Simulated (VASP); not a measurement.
Here is a VASP 6.6.1 calculation.

The input INCAR:

```
ALGO = Normal
EDIFF = 1E-6
ENCUT = 500
GGA = PS
GGA_COMPAT = False
ISIF = 2
ISMEAR = 0
LASPH = True
LCHARG = False
LREAL = False
LWAVE = False
NBANDS = 16
NELM = 120
PREC = Accurate
SIGMA = 0.1
```

The input KPOINTS:

```
k-points
0
Gamma
  12 12 12
```

The input POSCAR:

```
HgTe
1.0
    0.0000000000      3.2869424442      3.2869424442
    3.2869424442      0.0000000000      3.2869424442
    3.2869424442      3.2869424442      0.0000000000
Hg Te
1 1
Direct
    0.0000000000      0.0000000000      0.0000000000
    0.2500000000      0.2500000000      0.2500000000
```

Potentials or basis: VASP PAW PBE potentials, release 64 (Hg, Te).

Launch:

```sh
$ cat potpaw_PBE.64/Hg/POTCAR potpaw_PBE.64/Te/POTCAR > POTCAR
$ mpirun -np 1 vasp_std > vasp.out
```

Predict the band gap on the k mesh.

zero (filled and empty bands touch).

Estimate the pressure.

-1.1 GPa.

Caveat: semilocal functionals underestimate gaps, and a narrow one can read as zero; the PAW data sets were made with another functional, which shifts forces and pressure a little; spin-orbit coupling is left out, which moves the levels of the heavy elements.

Time and hardware: the PBEsol single point behind this (2 atoms in its input) took 52 s on one MPI rank of Intel Xeon 8481C. The host was shared with other jobs, which can slow a run.
